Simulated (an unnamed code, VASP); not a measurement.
# PbO2 in VASP and in the unnamed code

```
Pb O
1.0
     3.22666    0.00000    0.00000
    -1.61333    2.79437    0.00000
     0.00000    0.00000   29.16054
Pb O
1 2
Direct
  0.33333 0.66667 0.30864
  0.66667 0.33333 0.35214
  0.66667 0.33333 0.26513
```

Alike in both runs: task single point; functional PBEsol; k mesh 6 × 6 × 1; occupations methfessel-paxton of order 1, width 0.2 eV; no spin polarisation.

|  | VASP | unnamed code |
| --- | --- | --- |
| version | VASP 6.6.1 | unnamed code |
| potentials or method | VASP PAW PBE potentials, release 64 (Pb_d, O) | plane waves |
| plane-wave cutoff (eV) | 520 | 420 |
| valence electrons in the cell | 26 | 26 |

The unnamed code gave:

```
rms of the force components (eV/Å) : 0.036
```

Estimate VASP's values.

rms of the force components (eV/Å): 0.053.

VASP's potentials were made for PBE, not for PBEsol. Atom by atom the forces differ by 0.017 eV/Å (rms over components). The functional is the same, so the differences come from potentials, cutoffs and numerics.

The k mesh is coarse, so the values compare programs but aren't converged. Spin-orbit coupling is off throughout.

Cost of the runs:

|  | VASP | unnamed code |
| --- | --- | --- |
| wall time | not given | 1.2 s |
| run on | 1 core | 4 threads |
| processor | Intel Xeon 6975P-C (Granite Rapids) | Arm Neoverse V2 |
| launch command | `mpirun -np 1 vasp_std > vasp.out` | `dft run input.yaml --threads 4 --pin off --max-ram 4608MiB --backend cpu --events-out ev --progress --plain --runs-dir out` |

Each time is that of a single run on a shared host, so it is rough. A time includes anything else that the run computed. The unnamed code was a development build. These times show the scale of the cost.
